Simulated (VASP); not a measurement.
# Li3Mg (Pmm2) in VASP: single point with LDA

Aim: the single point of Li3Mg with LDA.

All numbers are computed with VASP 6.6.1; they aren't measurements. Logs are shortened: lines on timing, memory, paths and dates and some standing lists are left out, and cuts for length are marked.

**1. The cell of the first run**

The typed cell holds 4 atoms: a = 3.448 Å, b = 4.715 Å, c = 4.656 Å, α = 90.00°, β = 90.00°, γ = 90.00°.

**2. Single point, LDA**

The input, INCAR:

```
SYSTEM = Li3Mg
PREC     = Accurate       ! precision mode
ENCUT    = 750            ! plane-wave cutoff, eV
EDIFF    = 1E-6           ! SCF threshold, eV
ISMEAR   = 0              ! smearing method
SIGMA    = 0.1            ! smearing width, eV
LREAL    = .FALSE.        ! projectors in reciprocal space
LASPH    = .TRUE.         ! aspherical terms in the spheres
NELM     = 120            ! most SCF steps
ALGO     = Normal         ! electronic algorithm
ISIF     = 2              ! what is computed and relaxed
LWAVE    = .FALSE.        ! write WAVECAR
LCHARG   = .TRUE.         ! write CHGCAR
LELF     = .TRUE.         ! ELF
LVHAR    = .TRUE.       
NBANDS   = 14             ! bands
GGA_COMPAT= .FALSE.
```

The input, KPOINTS:

```
regular mesh
0
G
  7 5 4
  0 0 0
```

The input, POSCAR:

```
Li3Mg
1.0
    3.4480192833      0.0000000000      0.0000000000
    0.0000000000      4.7150258443      0.0000000000
    0.0000000000      0.0000000000      4.6555286132
Li Mg
3 1
Direct
    0.0000000000      0.0000000000      0.9165246439
    0.5000000000      0.0000000000      0.4165452904
    0.5000000000      0.5000000000      0.9167973417
    0.0000000000      0.5000000000      0.4167997240
```

Potentials or basis: VASP PAW LDA potentials, release 64 (Li_sv, Mg).

Started as:

```sh
> cat potpaw_LDA.64/Li_sv/POTCAR potpaw_LDA.64/Mg/POTCAR > POTCAR
> mpirun -np 1 vasp_std > vasp.out
```

OUTCAR:

```text
SYSTEM = Li3Mg
   PREC = Accurate
   ENCUT = 750
   EDIFF = 1E-6
   ISMEAR = 0
   LREAL = .FALSE.
   LASPH = .TRUE.
   NELM = 120
   ISIF = 2

 ion  position               nearest neighbor table
   1  0.000  0.000  0.917-
   2  0.500  0.000  0.417-   4 2.92   4 2.92   4 2.92   4 2.92
   3  0.500  0.500  0.917-   4 2.90   4 2.90   4 2.90   4 2.90
   4  0.000  0.500  0.417-   3 2.90   3 2.90   3 2.90   3 2.90   2 2.92   2 2.92   2 2.92   2 2.92

  LATTYP: Found a simple orthorhombic cell.
 ALAT       =     3.4480192833
 B/A-ratio  =     1.3502037636
 C/A-ratio  =     1.3674592445

  Lattice vectors:

 A1 = (  -3.4480192833,   0.0000000000,   0.0000000000)
 A2 = (   0.0000000000,   0.0000000000,   4.6555286132)
 A3 = (   0.0000000000,   4.7150258443,   0.0000000000)

Analysis of symmetry for initial positions (statically):
=====================================================================
 Subroutine PRICEL returns:
 Original cell was already a primitive cell.

 Routine SETGRP: Setting up the symmetry group for a
 simple orthorhombic supercell.

 Subroutine GETGRP returns: Found  4 space group operations
 (whereof  4 operations were pure point group operations)
 out of a pool of  8 trial point group operations.

The static configuration has the point symmetry C_2v.

Analysis of symmetry for dynamics (positions and initial velocities):
=====================================================================
 Subroutine PRICEL returns:
 Original cell was already a primitive cell.

 Routine SETGRP: Setting up the symmetry group for a
 simple orthorhombic supercell.

 Subroutine GETGRP returns: Found  4 space group operations
 (whereof  4 operations were pure point group operations)
 out of a pool of  8 trial point group operations.

The dynamic configuration has the point symmetry C_2v.

 Subroutine INISYM returns: Found  4 space group operations
 (whereof  4 operations are pure point group operations),
 and found     1 'primitive' translations

----------------------------------------------------------------------------------------

                                     Primitive cell

  volume of cell :      75.6873

  direct lattice vectors                    reciprocal lattice vectors
     3.448019283  0.000000000  0.000000000     0.290021580  0.000000000  0.000000000
     0.000000000  4.715025844  0.000000000     0.000000000  0.212087915  0.000000000
     0.000000000  0.000000000  4.655528613     0.000000000  0.000000000  0.214798379

[... 101 lines left out ...]
   EFERMI =   0.00;   METHOD = LEGACY
   ISMEAR =     0;   SIGMA  =   0.10  broadening in eV -4-tet -1-fermi 0-gaus
   EFERMI_NEDOS =   21; number of points for ismear=-14 and -15
   IALGO  =     38    algorithm
   IMIX   =      4    mixing-type and parameters
     AMIX     =   0.40;   BMIX     =  1.00
     AMIX_MAG =   1.60;   BMIX_MAG =  1.00
  volume/ion in A,a.u.               =      18.92       127.69
  Fermi-wavevector in a.u.,A,eV,Ry     =   0.860726  1.626536 10.079861  0.740849
  Thomas-Fermi vector in A             =   1.978273
   LORBIT       =      0    0 simple, 1 ext, 2 COOP (PROOUT), +10 PAW based schemes
   GGA     = CA    functional components
   LHFCALC =     F    Hartree Fock is set to
   AEXX    =    0.0000 exact exchange contribution
   IVDW    =     0    specifies the selected vdW correction
   LEPSILON=     F    determine dielectric tensor
   LRPA    =     F    only Hartree local field effects (RPA)
 non-spin polarized calculation
 Gauss-broadening in eV      SIGMA  =   0.10
  energy-cutoff  :      750.00
  volume of cell :       75.69
 maximum number of plane-waves:      3549
 NGX is ok and might be reduce to    32

 number of electron      10.9999999 magnetization

 Free energy of the ion-electron system (eV)
  ---------------------------------------------------
  ext. energy  EPLUGINS =         0.00000000
  ---------------------------------------------------
  free energy    TOTEN  =        -8.16675906 eV

  energy without entropy =       -8.15912357  energy(sigma->0) =       -8.16294131

 E-fermi :   1.3798     XC(G=0):  -7.8690

 val. band max:        1.3698576091   @ k =   0.0000   0.0000   0.0000
 cond. band min:       1.4216746417   @ k =   0.0000   0.2000   0.5000
 fundamental gap:      0.0518170326
 Fermi energy:         1.3797990367

 k-point     1 :       0.0000    0.0000    0.0000
  band No.  band energies     occupation
      1     -44.0552      2.00000
      2     -43.9344      2.00000
      3     -43.9133      2.00000
      4      -3.4483      2.00000
      5       1.2436      1.94587
      6       1.3699      1.11181
      7       3.6139      0.00000
      8       4.4056      0.00000
      9       6.2234      0.00000
     10       7.1266      0.00000
     11       7.2045      0.00000
     12       8.1399      0.00000
     13       8.7141      0.00000
     14      11.4232      0.00000
[... 377 lines left out ...]
      1     -44.0514      2.00000
      2     -43.9338      2.00000
      3     -43.9126      2.00000
      4      -0.5084      2.00000
      5       0.8650      2.00000
      6       1.0054      2.00000
      7       1.7280      0.00000
      8       3.5470      0.00000
      9       4.6638      0.00000
     10       4.9638      0.00000
     11       6.0652      0.00000
     12       9.3341      0.00000
     13      10.0681      0.00000
     14      10.2255      0.00000

 [... further k-points ...]

------------------------ aborting loop because EDIFF is reached ----------------------------------------

  FORCE on cell =-STRESS in cart. coord.  units (eV):
  Direction    XX          YY          ZZ          XY          YZ          ZX
  --------------------------------------------------------------------------------------
  -------------------------------------------------------------------------------------
  Total       -0.0893287     -0.0894129     -0.0834363      0.0000000      0.0000000      0.0000000
  in kB       -1.8909438     -1.8927275     -1.7662119      0.0000000      0.0000000      0.0000000
  external PRESSURE =      -1.8499610 kB  Pullay stress =       0.0000000 kB

 VOLUME and BASIS-vectors are now :
 -----------------------------------------------------------------------------
  energy-cutoff  :      750.00
  volume of cell :       75.69
      direct lattice vectors                 reciprocal lattice vectors
     3.448019283  0.000000000  0.000000000     0.290021580  0.000000000  0.000000000
     0.000000000  4.715025844  0.000000000     0.000000000  0.212087915  0.000000000
     0.000000000  0.000000000  4.655528613     0.000000000  0.000000000  0.214798379

 POSITION                                       TOTAL-FORCE (eV/Angst)
 -----------------------------------------------------------------------------------
      0.00000      0.00000      4.26691         0.000000      0.000000      0.000449
      1.72401      0.00000      1.93924         0.000000      0.000000      0.000088
      1.72401      2.35751      4.26818         0.000000      0.000000     -0.000207
      0.00000      2.35751      1.94042         0.000000      0.000000     -0.000330
 -----------------------------------------------------------------------------------
    total drift:                                0.000000      0.000000     -0.000001

  FREE ENERGIE OF THE ION-ELECTRON SYSTEM (eV)
  ---------------------------------------------------
  free  energy   TOTEN  =        -8.1667590605 eV

  energy  without entropy=       -8.1591235671  energy(sigma->0) =       -8.16294131
```

OSZICAR:

```text
N       E                     dE             d eps       ncg     rms          rms(c)
DAV:   1     0.380465435529E+02    0.38047E+02   -0.47842E+03  1008   0.846E+02
DAV:   2     0.126510648792E+01   -0.36781E+02   -0.35456E+02  1200   0.184E+02
DAV:   3    -0.806253349996E+01   -0.93276E+01   -0.92130E+01  1962   0.441E+01
DAV:   4    -0.826115294366E+01   -0.19862E+00   -0.19855E+00  1274   0.125E+01
DAV:   5    -0.826666748276E+01   -0.55145E-02   -0.55143E-02  1618   0.168E+00    0.101E+00
DAV:   6    -0.819328703955E+01    0.73380E-01   -0.78118E-02  1206   0.658E-01    0.574E-01
DAV:   7    -0.816914925890E+01    0.24138E-01   -0.42183E-02  1326   0.483E-01    0.193E-01
DAV:   8    -0.816677474161E+01    0.23745E-02   -0.22211E-03  1338   0.259E-01    0.219E-02
DAV:   9    -0.816675968064E+01    0.15061E-04   -0.14841E-04  1354   0.772E-02    0.117E-02
DAV:  10    -0.816675910508E+01    0.57556E-06   -0.10232E-05  1422   0.182E-02    0.334E-03
DAV:  11    -0.816675906047E+01    0.44616E-07   -0.54556E-07   932   0.483E-03
   1 F= -.81667591E+01 E0= -.81629413E+01  d E =-.763549E-02
```

stdout:

```text
POSCAR found type information on POSCAR LiMg
 POSCAR found :  2 types and       4 ions
 scaLAPACK will be used
 LDA part: xc-table for (Slater(with rela. corr.)+CA(PZ))
 , standard interpolation
 POSCAR, INCAR and KPOINTS ok, starting setup
 FFT: planning ... GRIDC
 FFT: planning ... GRID_SOFT
 FFT: planning ... GRID
 WAVECAR not read
 entering main loop
```

Run time: 41 s. Hardware: 1 thread of Intel Xeon 8481C, shared host; peak memory 0.22 GiB.

Results:

| Property | Result |
| --- | --- |
| Free energy | -8.1668 eV |
| Pressure | -0.2 GPa |
| Band gap on the k mesh | zero (an odd number of electrons rules out a gap without spin polarisation) |

The gap in the log of VASP goes by the Fermi energy; the results here count the filled bands.